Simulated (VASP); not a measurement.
PbS2:

```xyz
3
Lattice="1.9156 1.1060 5.4057 -1.9156 1.1060 5.4057 0.0000 -2.2120 5.4057" Properties=species:S:1:pos:R:3 pbc="T T T"
Pb    0.0000    0.0000   -0.0201
S     0.0000    0.0000    7.0999
S     0.0000    0.0000    3.7315
```

Base run:

* Program: VASP 6.6.1
* Functional: PBE
* Dispersion: D4
* Potentials or basis: VASP PAW PBE potentials, release 64 (Pb_d, S)
* Cutoff: 500 eV
* k mesh: 6 × 6 × 6
* Occupations: fermi-dirac, width 0.02 eV
* Spin: no spin polarisation

Its results: band gap on the k mesh zero (band 13 reaches 6.06 eV, above the bottom of band 14 at 4.95 eV); pressure -0.2 GPa; largest force 0.204 eV/Å.

Problem. The run is repeated on the same cell with these changes: functional from PBE to r2SCAN; dispersion from D4 to none; cutoff from 500 eV to 550 eV. What comes out?

Solution. Band gap on the k mesh zero (band 13 reaches 5.91 eV, above the bottom of band 14 at 4.82 eV); pressure 0.9 GPa; largest force 0.093 eV/Å.

Several settings changed at once, so the effect can't be laid on one alone.

Caveats: spin-orbit coupling is left out, which moves the levels of the heavy elements; pairwise dispersion overbinds metals, which lowers pressure and volume (some runs); the PAW data sets were made with another functional, which shifts forces and pressure a little (some runs).

Wall times with 3 atoms in the input: PBE+D4 single point, 1.7 min; r2SCAN single point, 6.9 min. They ran on one MPI rank of AMD EPYC 7R43 (Zen 3). Launch command: `mpirun -np 1 vasp_std > vasp.out`. Each time covers all that its run computed. The hosts were shared with other jobs.
